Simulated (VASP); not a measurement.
Input of a VASP 6.6.1 run:

The input INCAR:

```
SYSTEM = MgO
ALGO = Normal
DIPOL = 0.5 0.5 0.500
EDIFF = 1E-6
ENCUT = 520
GGA = CA
GGA_COMPAT = .FALSE.
IDIPOL = 3
ISIF = 2
ISMEAR = 0
LASPH = .TRUE.
LCHARG = .FALSE.
LDIPOL = .TRUE.
LREAL = .FALSE.
LWAVE = .FALSE.
NBANDS = 11
NELM = 120
NELMDL = -8
PREC = Accurate
SIGMA = 0.02
```

KPOINTS

```
k-points
0
G
  9 9 1
  0 0 0
```

The input POSCAR:

```
MgO
1.0
    3.3330000000      0.0000000000      0.0000000000
   -1.6665000000      2.8864626708      0.0000000000
    0.0000000000      0.0000000000     28.0000000000
Mg O
1 1
Direct
    0.3333333333      0.6666666667      0.5153035714
    0.6666666667      0.3333333333      0.4846964286
```

Potentials or basis: VASP PAW LDA potentials, release 64 (Mg, O).

The run is started by

```bash
$ cat potpaw_LDA.64/Mg/POTCAR potpaw_LDA.64/O/POTCAR > POTCAR
$ mpirun -np 1 vasp_std > vasp.out
```

**Question.** What does it give for the band gap on the k mesh?

**Answer.** 0.65 eV.

**Question.** What does it give for the largest force?

**Answer.** 4.351 eV/Å.

Forces on the atoms (eV/Å):
```
Mg   0.000  0.000 -4.351
O    0.000  0.000  4.351
```

Caveat: semilocal functionals underestimate gaps, and a narrow one can read as zero.

Run time: the LDA single point behind this (2 atoms in its input) needed 96 s (wall time) on one MPI rank of Intel Xeon Platinum 8259CL (Skylake/Cascade Lake). The host was shared, so the time is rough.
